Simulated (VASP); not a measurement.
# BN (P6_3/mmc) in VASP: a series of runs

Runs on BN. Level: LDA. Tasks: relaxation of shape and atoms at fixed volume, single point.

Everything below comes from runs of VASP 6.6.1. Logs are shortened: lines on timing, memory, paths and dates and some standing lists are left out, and cuts for length are marked.

### 1 The cell of the first run

It takes space group P6_3/mmc (No. 194, hexagonal). Conventional cell: a = 2.458 Å, b = 2.458 Å, c = 6.059 Å, α = 90.00°, β = 90.00°, γ = 120.00°. B (site symmetry -6m2) has 3 N at 1.42 Å within 1.9 Å. N (site symmetry -6m2) has 3 B at 1.42 Å within 1.9 Å.

### 2 Relaxation of shape and atoms at fixed volume, LDA (7.92 Å³/atom)

File INCAR:

```
PREC = Accurate
ENCUT = 600
EDIFF = 1E-7
ISMEAR = 0
SIGMA = 0.02
LREAL = False
LASPH = True
NELM = 120
ALGO = Normal
ISIF = 4
LWAVE = False
LCHARG = False
IBRION = 2
NSW = 50
EDIFFG = -0.01
GGA_COMPAT = False
NELMIN = 4
```

File KPOINTS:

```
Automatic mesh
0
Gamma
  12 12 4
```

File POSCAR:

```
BN
1.0
    2.4577980868      0.0000000000      0.0000000000
   -1.2288990434      2.1285155806      0.0000000000
    0.0000000000      0.0000000000      6.0594039664
B N
2 2
Direct
    0.3333333333      0.6666666667      0.2500000000
    0.6666666667      0.3333333333      0.7500000000
    0.3333333333      0.6666666667      0.7500000000
    0.6666666667      0.3333333333      0.2500000000
```

Potentials or basis: VASP PAW LDA potentials, release 64 (B, N).

Started as:

```bash
$ cat potpaw_LDA.64/B/POTCAR potpaw_LDA.64/N/POTCAR > POTCAR
$ mpirun -np 1 vasp_std > vasp.out
```

OUTCAR:

```text
PREC = Accurate
   ENCUT = 600
   EDIFF = 1E-7
   ISMEAR = 0
   LREAL = False
   LASPH = True
   NELM = 120
   ISIF = 4
   IBRION = 2
   NSW = 50
   EDIFFG = -0.01
   NELMIN = 4

 ion  position               nearest neighbor table
   1  0.333  0.667  0.250-   4 1.42   4 1.42   4 1.42
   2  0.667  0.333  0.750-   3 1.42   3 1.42   3 1.42
   3  0.333  0.667  0.750-   2 1.42   2 1.42   2 1.42
   4  0.667  0.333  0.250-   1 1.42   1 1.42   1 1.42

  LATTYP: Found a hexagonal cell.
 ALAT       =     2.4577980868
 C/A-ratio  =     2.4653790720

  Lattice vectors:

 A1 = (   2.4577980868,   0.0000000000,   0.0000000000)
 A2 = (  -1.2288990434,   2.1285155806,   0.0000000000)
 A3 = (   0.0000000000,   0.0000000000,   6.0594039664)

Analysis of symmetry for initial positions (statically):
=====================================================================
 Subroutine PRICEL returns:
 Original cell was already a primitive cell.

 Routine SETGRP: Setting up the symmetry group for a
 hexagonal supercell.

 Subroutine GETGRP returns: Found 24 space group operations
 (whereof 12 operations were pure point group operations)
 out of a pool of 24 trial point group operations.

The static configuration has the point symmetry D_3d.
 The point group associated with its full space group is D_6h.

Analysis of symmetry for dynamics (positions and initial velocities):
=====================================================================
 Subroutine PRICEL returns:
 Original cell was already a primitive cell.

 Routine SETGRP: Setting up the symmetry group for a
 hexagonal supercell.

 Subroutine GETGRP returns: Found 24 space group operations
 (whereof 12 operations were pure point group operations)
 out of a pool of 24 trial point group operations.

The dynamic configuration has the point symmetry D_3d.
 The point group associated with its full space group is D_6h.

 Subroutine INISYM returns: Found 24 space group operations
 (whereof 12 operations are pure point group operations),
 and found     1 'primitive' translations

----------------------------------------------------------------------------------------

                                     Primitive cell

  volume of cell :      31.6995

  direct lattice vectors                    reciprocal lattice vectors
     2.457798087  0.000000000  0.000000000     0.406868247  0.234905492  0.000000000
    -1.228899043  2.128515581  0.000000000     0.000000000  0.469810984  0.000000000
     0.000000000  0.000000000  6.059403966     0.000000000  0.000000000  0.165032734

  length of vectors
     2.457798087  2.457798087  6.059403966     0.469810984  0.469810984  0.165032734

  position of ions in fractional coordinates (direct lattice)
     0.333333333  0.666666667  0.250000000
     0.666666667  0.333333333  0.750000000
     0.333333333  0.666666667  0.750000000
     0.666666667  0.333333333  0.250000000

  ion indices of the primitive-cell ions
   primitive index   ion index
                 1           1
                 2           2
                 3           3
                 4           4

----------------------------------------------------------------------------------------

 KPOINTS: Automatic mesh

Automatic generation of k-mesh.
 Grid dimensions read from file:
 generate k-points for:   12   12    4

 Generating k-lattice:

  Cartesian coordinates                     Fractional coordinates (reciprocal lattice)
     0.033905687  0.019575458  0.000000000     0.083333333 -0.000000000  0.000000000
     0.000000000  0.039150915  0.000000000     0.000000000  0.083333333  0.000000000
     0.000000000  0.000000000  0.041258183     0.000000000  0.000000000  0.250000000

  Length of vectors
     0.039150915  0.039150915  0.041258183

  Shift w.r.t. Gamma in fractional coordinates (k-lattice)
     0.000000000  0.000000000  0.000000000

 Subroutine IBZKPT returns following result:
 ===========================================

 Found     57 irreducible k-points:

 Following reciprocal coordinates:
            Coordinates               Weight
  0.000000  0.000000  0.000000      1.000000
  0.083333 -0.000000  0.000000      6.000000
  0.166667 -0.000000  0.000000      6.000000
  0.250000 -0.000000  0.000000      6.000000
  0.333333 -0.000000  0.000000      6.000000
  0.416667 -0.000000  0.000000      6.000000
[... 16 lines left out ...]
  0.250000 -0.000000  0.250000     12.000000
  0.333333 -0.000000  0.250000     12.000000
 [... further k-points ...]
   k-points           NKPTS =     57   k-points in BZ     NKDIM =     57   number of bands    NBANDS=     12
   number of dos      NEDOS =    301   number of ions     NIONS =      4
   total plane-waves  NPLWV =  19200
   dimension x,y,z NGX =    20 NGY =   20 NGZ =   48
   dimension x,y,z NGXF=    40 NGYF=   40 NGZF=   96
   ions per type =               2   2
   NGX,Y,Z   is equivalent  to a cutoff of  13.53, 13.53, 13.17 a.u.
   NGXF,Y,Z  is equivalent  to a cutoff of  27.06, 27.06, 26.34 a.u.
 SYSTEM =  unknown system
   PREC   = accura    normal or accurate (medium, high low for compatibility)
   ISTART =      0    job   : 0-new  1-cont  2-samecut
   ICHARG =      2    charge: 1-file 2-atom 10-const
   ISPIN  =      1    spin polarized calculation?
   LNONCOLLINEAR =      F non collinear calculations
   LSORBIT =      F    spin-orbit coupling
   LASPH  =      T    aspherical Exc in radial PAW
   ENCUT  =  600.0 eV  44.10 Ry    6.64 a.u.   4.91  4.91 12.10*2*pi/ulx,y,z
   NELM   =    120;   NELMIN=  4; NELMDL= -5     # of ELM steps
   EDIFF  = 0.1E-06   stopping-criterion for ELM
   LREAL  =      F    real-space projection
   EDIFFG = -.1E-01   stopping-criterion for IOM
   NSW    =     50    number of steps for IOM
   IBRION =      2    ionic relax: 0-MD 1-quasi-New 2-CG
   NFREE  =      1    steps in history (QN), initial steepest desc. (CG)
   ISIF   =      4    stress and relaxation
   ISYM   =      2    0-nonsym 1-usesym 2-fastsym
   POTIM  = 0.5000    time-step for ionic-motion
   TEBEG  =    0.0;   TEEND  =   0.0 temperature during run
   PSTRESS=    0.0 pullay stress
   NELECT =      16.0000    total number of electrons
   NUPDOWN=      -1.0000    fix difference up-down
   EMIN   =  10.00;   EMAX   =-10.00  energy-range for DOS
   EFERMI =   0.00;   METHOD = LEGACY
   ISMEAR =     0;   SIGMA  =   0.02  broadening in eV -4-tet -1-fermi 0-gaus
   EFERMI_NEDOS =   21; number of points for ismear=-14 and -15
   IALGO  =     38    algorithm
   IMIX   =      4    mixing-type and parameters
     AMIX     =   0.40;   BMIX     =  1.00
     AMIX_MAG =   1.60;   BMIX_MAG =  1.00
  volume/ion in A,a.u.               =       7.92        53.48
  Fermi-wavevector in a.u.,A,eV,Ry     =   1.303458  2.463179 23.116350  1.699004
  Thomas-Fermi vector in A             =   2.434459
   LORBIT       =      0    0 simple, 1 ext, 2 COOP (PROOUT), +10 PAW based schemes
   GGA     = CA    functional components
   LHFCALC =     F    Hartree Fock is set to
   AEXX    =    0.0000 exact exchange contribution
   IVDW    =     0    specifies the selected vdW correction
   LEPSILON=     F    determine dielectric tensor
   LRPA    =     F    only Hartree local field effects (RPA)
 conjugate gradient relaxation of ions
 non-spin polarized calculation
 Gauss-broadening in eV      SIGMA  =   0.02
  energy-cutoff  :      600.00
  volume of cell :       31.70
 maximum number of plane-waves:      1089
 NGX is ok and might be reduce to    20

--------------------------------------- Ionic step        1  -------------------------------------------

 number of electron      15.9999998 magnetization

 Free energy of the ion-electron system (eV)
  ---------------------------------------------------
  ext. energy  EPLUGINS =         0.00000000
  ---------------------------------------------------
  free energy    TOTEN  =       -38.52019474 eV

  energy without entropy =      -38.52019474  energy(sigma->0) =      -38.52019474

------------------------ aborting loop because EDIFF is reached ----------------------------------------

  FORCE on cell =-STRESS in cart. coord.  units (eV):
  Direction    XX          YY          ZZ          XY          YZ          ZX
  --------------------------------------------------------------------------------------
  -------------------------------------------------------------------------------------
  Total        3.3745560      3.3745560      0.5748252     -0.0000000      0.0000000      0.0000000
  in kB      170.5588571    170.5588571     29.0531667     -0.0000000      0.0000000      0.0000000
  external PRESSURE =     123.3902937 kB  Pullay stress =       0.0000000 kB
[... 61 lines left out ...]
  energy  without entropy=      -38.5480848235  energy(sigma->0) =      -38.54808482

--------------------------------------- Ionic step        3  -------------------------------------------

 number of electron      16.0000002 magnetization

 Free energy of the ion-electron system (eV)
  ---------------------------------------------------
  ext. energy  EPLUGINS =         0.00000000
  ---------------------------------------------------
  free energy    TOTEN  =       -38.54844790 eV

  energy without entropy =      -38.54844790  energy(sigma->0) =      -38.54844790

 E-fermi :   3.4605     XC(G=0): -11.2702

 val. band max:        3.3428005969   @ k =   0.3333   0.2500   0.0000
 cond. band min:       7.2598023093   @ k =   0.5000  -0.0000   0.0000
 fundamental gap:      3.9170017123
 Fermi energy:         3.4604505185

 k-point     1 :       0.0000    0.0000    0.0000
  band No.  band energies     occupation
      1     -14.6757      2.00000
      2     -13.9885      2.00000
      3      -3.7943      2.00000
      4      -0.1818      2.00000
      5       1.9229      2.00000
      6       1.9229      2.00000
      7       2.0280      2.00000
      8       2.0280      2.00000
      9       9.1803      0.00000
     10      14.7703      0.00000
     11      14.8075      0.00000
     12      14.8075      0.00000
[... 331 lines left out ...]
 k-point    24 :       0.3333   -0.0000    0.2500
  band No.  band energies     occupation
      1     -12.5243      2.00000
      2     -12.1667      2.00000
      3      -3.6990      2.00000
      4      -3.5354      2.00000
      5      -0.4725      2.00000
      6      -0.3921      2.00000
      7      -0.2762      2.00000
      8       1.6230      2.00000
      9       9.8562      0.00000
     10      11.0579      0.00000
     11      12.8354      0.00000
     12      13.6387      0.00000

 [... further k-points ...]

------------------------ aborting loop because EDIFF is reached ----------------------------------------

  FORCE on cell =-STRESS in cart. coord.  units (eV):
  Direction    XX          YY          ZZ          XY          YZ          ZX
  --------------------------------------------------------------------------------------
  -------------------------------------------------------------------------------------
  Total        0.8044326      0.8044326      0.8079238     -0.0000000      0.0000000      0.0000000
  in kB       40.6581201     40.6581201     40.8345769     -0.0000000      0.0000000      0.0000000
  external PRESSURE =      40.7169391 kB  Pullay stress =       0.0000000 kB
[... 19 lines left out ...]
  FREE ENERGIE OF THE ION-ELECTRON SYSTEM (eV)
  ---------------------------------------------------
  free  energy   TOTEN  =       -38.5484478974 eV

  energy  without entropy=      -38.5484478974  energy(sigma->0) =      -38.54844790

 reached required accuracy - stopping structural energy minimisation
```

Run time: 47 s. Hardware: 1 thread of Intel Xeon (Emerald Rapids), shared host; peak memory 0.14 GiB.

What came out:

| Quantity | Value |
| --- | --- |
| Free energy | -38.5484 eV |
| Energy gained by relaxing | 7.1 meV/atom |
| Ionic steps | 3 |
| Pressure after relaxing | 4.1 GPa |
| Band gap on the k mesh | 3.92 eV (least direct gap 4.21 eV) |

Step by step:
```
step  energy change (eV)  largest force (eV/Å)  pressure (GPa)  volume (Å³)
   1              0.0000                0.0000           12.34        31.70
   2             -0.0279                0.0000            3.16        31.70
   3             -0.0283                0.0000            4.07        31.70
```

Final structure:
```
B N
1.0
     2.48293    0.00000    0.00000
    -1.24146    2.15028    0.00000
     0.00000    0.00000    5.93737
B N
2 2
Direct
  0.33333 0.66667 0.25000
  0.66667 0.33333 0.75000
  0.33333 0.66667 0.75000
  0.66667 0.33333 0.25000
```

### 3 Single point, LDA

This run uses another cell than the first one, of 8.71 Å³/atom.

File INCAR:

```
SYSTEM = BN
ALGO     = Normal         ! electronic algorithm
EDIFF    = 1E-6           ! SCF threshold, eV
ENCUT    = 600            ! plane-wave cutoff, eV
GGA_COMPAT= .FALSE.      
ISIF     = 2              ! what is computed and relaxed
ISMEAR   = 0              ! smearing method
LASPH    = .TRUE.         ! aspherical terms in the spheres
LCHARG   = .TRUE.         ! write CHGCAR
LELF     = .TRUE.         ! ELF
LREAL    = .FALSE.        ! projectors in reciprocal space
LVHAR    = .TRUE.       
LWAVE    = .FALSE.        ! write WAVECAR
NBANDS   = 16             ! bands
NELM     = 120            ! most SCF steps
PREC     = Accurate       ! precision mode
SIGMA    = 0.02           ! smearing width, eV
```

File KPOINTS:

```
k-points
0
G
  12 12 4
  0 0 0
```

File POSCAR:

```
BN
1.0
    2.4889496140      0.0000000000      0.0000000000
   -1.2444748070      2.1554935944      0.0000000000
    0.0000000000      0.0000000000      6.4930494206
B N
2 2
Direct
    0.3333333333      0.6666666667      0.2500000000
    0.6666666667      0.3333333333      0.7500000000
    0.3333333333      0.6666666667      0.7500000000
    0.6666666667      0.3333333333      0.2500000000
```

Potentials or basis: VASP PAW LDA potentials, release 64 (B, N).

Started as:

```bash
$ cat potpaw_LDA.64/B/POTCAR potpaw_LDA.64/N/POTCAR > POTCAR
$ mpirun -np 1 vasp_std > vasp.out
```

It took 69 s on 1 thread of Intel Xeon 8481C, shared host; peak memory 0.15 GiB.

It converged, with:

- Free energy: -38.5852 eV
- Pressure: 0.3 GPa
- Band gap on the k mesh: 4.05 eV (least direct gap 4.47 eV)

Stress tensor (GPa, compression positive):
```
 0.56  0.00  0.00
 0.00  0.56  0.00
 0.00  0.00 -0.27
```

Levels at points of the mesh, in eV from the valence-band top:
| k point | band 4 | band 5 | band 6 | band 7 | band 8 | band 9 | band 10 | band 11 | band 12 | band 13 |
| --- | --- | --- | --- | --- | --- | --- | --- | --- | --- | --- |
| (0.00, 0.00, 0.00) | -4.10 | -1.34 | -1.34 | -1.29 | -1.29 | 5.08 | 10.36 | 11.55 | 11.55 | 11.70 |
| (0.50, 0.00, 0.00) | -8.88 | -4.21 | -4.13 | -1.59 | -0.42 | 4.05 | 5.65 | 9.64 | 10.10 | 12.45 |
| (0.00, 0.00, 0.50) | -5.47 | -1.32 | -1.32 | -1.32 | -1.32 | 7.64 | 7.64 | 11.62 | 11.62 | 11.62 |
| (0.50, 0.00, 0.50) | -8.93 | -4.17 | -4.17 | -0.98 | -0.98 | 4.57 | 4.57 | 10.09 | 10.09 | 13.40 |

### 4 Single point, LDA (8.19 Å³/atom)

This run uses another cell than the first one, of 8.19 Å³/atom.

File INCAR:

```
SYSTEM = BN
PREC     = Accurate       ! precision mode
ENCUT    = 600            ! plane-wave cutoff, eV
EDIFF    = 1E-6           ! SCF threshold, eV
ISMEAR   = 0              ! smearing method
SIGMA    = 0.02           ! smearing width, eV
LREAL    = .False.        ! projectors in reciprocal space
LASPH    = .True.         ! aspherical terms in the spheres
NELM     = 120            ! most SCF steps
ALGO     = Normal         ! electronic algorithm
ISIF     = 2              ! what is computed and relaxed
LWAVE    = .False.        ! write WAVECAR
LCHARG   = .True.         ! write CHGCAR
LELF     = .True.         ! ELF
LVHAR    = .True.       
NBANDS   = 16             ! bands
GGA_COMPAT= .False.
```

File KPOINTS:

```
regular mesh
0
Gamma
  12 12 4
  0 0 0
```

File POSCAR:

```
BN
1.0
    2.4845153766      0.0000000000      0.0000000000
   -1.2422576883      2.1516534322      0.0000000000
    0.0000000000      0.0000000000      6.1252722134
B N
2 2
Direct
    0.3333333333      0.6666666667      0.2500000000
    0.6666666667      0.3333333333      0.7500000000
    0.3333333333      0.6666666667      0.7500000000
    0.6666666667      0.3333333333      0.2500000000
```

Started as:

```bash
$ cat potpaw_LDA.64/B/POTCAR potpaw_LDA.64/N/POTCAR > POTCAR
$ mpirun -np 1 vasp_std > vasp.out
```

It took 26 s on 1 thread of Intel Xeon 8481C, shared host; peak memory 0.15 GiB.

It converged, with:

```yaml
Free_energy: -38.5707 eV
Pressure: 2.7 GPa
Band_gap_on_the_k_mesh: 3.94 eV (least direct gap 4.28 eV)
```

Stress tensor (GPa, compression positive):
```
2.96 0.00 0.00
0.00 2.96 0.00
0.00 0.00 2.10
```

Levels at points of the mesh, in eV from the valence-band top:
| k point | band 6 | band 7 | band 8 | band 9 | band 10 | band 11 |
| --- | --- | --- | --- | --- | --- | --- |
| (0.00, 0.00, 0.00) | -1.40 | -1.32 | -1.32 | 5.53 | 11.06 | 11.50 |
| (0.50, 0.00, 0.00) | -4.16 | -1.89 | -0.34 | 3.94 | 5.93 | 9.73 |
| (0.00, 0.00, 0.50) | -1.36 | -1.36 | -1.36 | 8.43 | 8.43 | 11.61 |
| (0.50, 0.00, 0.50) | -4.23 | -1.05 | -1.05 | 4.51 | 4.51 | 10.13 |

(Continued in part 2 of 2.)
